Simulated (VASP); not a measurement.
Wanted: the native input for a VASP 6.6.1 run.

```
Task                   : single point
Functional             : PBE
Potentials or basis    : VASP PAW PBE potentials, release 64 (In_d, O, C)
Cutoff                 : 520 eV
k mesh                 : 1 × 1 × 1
Occupations            : fermi-dirac, width 0.01 eV
Spin                   : no spin polarisation
Dipole correction      : no
Further INCAR settings : LREAL = Auto; ALGO = Normal; EDIFF = 1e-06; NBANDS = 204
```

The structure of In16CO24 (a cell with a defect) lies in POSCAR:

```
In16CO24
1.0
   -5.1442825100      5.1442825100      5.1442825100
    5.1442825100     -5.1442825100      5.1442825100
    5.1442825100      5.1442825100     -5.1442825100
In O C
16 24 1
Direct
    0.2981483807      0.5296188525      0.7579281450
    0.7236946052      0.4659636199      0.2544418969
    0.0097659878      0.4959319390      0.0012932805
    0.0075048367      0.0047702473      0.5049257102
    0.7581251598      0.2919880464      0.5457600734
    0.2522992269      0.7065379852      0.4478083184
    0.7917943838      0.0299599603      0.7311782533
    0.2183866259      0.9647956718      0.2576854979
    0.5304746570      0.7365398367      0.2725613333
    0.7596876712      0.7737008985      0.0551250829
    0.5049623529      0.0136359152      0.0620897082
    0.4899955426      0.4868922916      0.4860458179
    0.2533285249      0.2105656130      0.9658650143
    0.4689539300      0.2155676711      0.7204317595
    0.9818105810      0.2592989396      0.2323103363
    0.0018854913      0.7442815383      0.7914234866
    0.5158446284      0.7385864778      0.4951061679
    0.7651587937      0.5402982816      0.5357934745
    0.5147029726      0.2211808931      0.9745597156
    0.7797359481      0.7286302789      0.2777436887
    0.2275317302      0.4645574957      0.4808780418
    0.2566390935     -0.0091401473      0.0370318892
    0.4570543114      0.4478370882      0.2165613957
    0.9524188243      0.7179699973      1.0016701046
    0.7554008732      0.2413325858      0.2947183591
    0.9664652924      0.5030734597      0.2331692510
    0.2304419514      0.9467613784      0.5130036103
    0.0427839061      0.2607408317      0.0093836215
    0.0541818999      0.5139482513      0.7666157510
    0.7210240676      0.9929564502      1.0025248400
    0.2705793271      0.7373934057      0.2167457751
    1.0014067054      0.9556053717      0.7274003698
    0.7392691775      0.2706661225      0.7774152163
    0.4443035536      0.8549391468      0.7646035171
    0.2542344822      0.2757475891      0.7433399104
    0.4859127575      0.7547639525      0.0367653797
    0.0166639371      0.0463873241      0.2798509796
    0.7697005350      0.0393894580      0.4895435846
    0.5722698927      0.6211578571      0.7721740578
    0.4628455952      0.2263551813      0.4701451554
    0.6162138245      0.9090231710      0.8213942356
```

These files were run (other wordings do the same):

INCAR

```
SYSTEM = In16CO24
PREC = Accurate
ENCUT = 520
EDIFF = 1E-6
ISMEAR = -1
SIGMA = 0.01
LREAL = Auto
LASPH = .TRUE.
NELM = 120
ALGO = Normal
ISIF = 2
LWAVE = .FALSE.
LCHARG = .FALSE.
GGA = PE
NBANDS = 204
GGA_COMPAT = .FALSE.
```

KPOINTS

```
Automatic mesh
0
G
  1 1 1
  0 0 0
```

Potentials or basis: VASP PAW PBE potentials, release 64 (In_d, O, C).

Launch:

```sh
$ cat potpaw_PBE.64/In_d/POTCAR potpaw_PBE.64/O/POTCAR potpaw_PBE.64/C/POTCAR > POTCAR
$ mpirun -np 1 vasp_gam > vasp.out
```

It gave:

- Pressure: 8.4 GPa
- Largest force: 0.880 eV/Å
- Band gap on the k mesh: 2.15 eV

Caveat: the k points lie up to 0.86 Å⁻¹ apart; spin-orbit coupling is left out, which moves the levels of the heavy elements.

Run time: 4.3 min on 1 thread of Intel(R) Xeon(R) Platinum 8488C (Sapphire Rapids), on a shared host, peak memory 0.68 GiB.
